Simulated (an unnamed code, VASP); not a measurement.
**Two plane-wave programs on Tl**

```
Tl
1.0
    -1.97012    1.97012    1.97012
     1.97012   -1.97012    1.97012
     1.97012    1.97012   -1.97012
Tl
1
Direct
  0.00000 0.00000 0.00000
```

Change from the starting cell: strain +0.015 along x and y, +0.015 along z, atoms carried along.

Alike in both runs: task single point; functional PBEsol; k mesh 18 × 18 × 18; occupations gaussian, width 0.15 eV; no spin polarisation.

|  | VASP | unnamed code |
| --- | --- | --- |
| version | VASP 6.6.1 | unnamed code |
| potentials or method | VASP PAW PBE potentials, release 64 (Tl_d) | scalar-relativistic, plane waves, PAW |
| plane-wave cutoff (eV) | 520 | 420 |
| valence electrons in the cell | 13 | 13 |

```tsv
	VASP	unnamed code	unnamed code less VASP
gap on the k mesh at the Fermi level (eV)	none	none	-
pressure (GPa)	-2.2	-2.1	+0.06
```

VASP's potentials were made for PBE, not for PBEsol. A gap of «none» marks a metal or a gap that the smearing closes. With one functional, cell and mesh, what is left measures potentials, basis and numerics.

Spin-orbit coupling is off throughout.

Time and hardware:

- unnamed code: 4.6 s of wall time on 1 thread of an Arm Neoverse V1, started by `dft run input.yaml --threads 1 --pin off --max-ram 2560MiB --backend cpu --events-out ev --progress --plain --runs-dir out`.

Each run was timed once on a host shared with other jobs, which can slow it. A run may also have computed things that aren't shown. The unnamed code was a development build. These times show the scale of the cost.
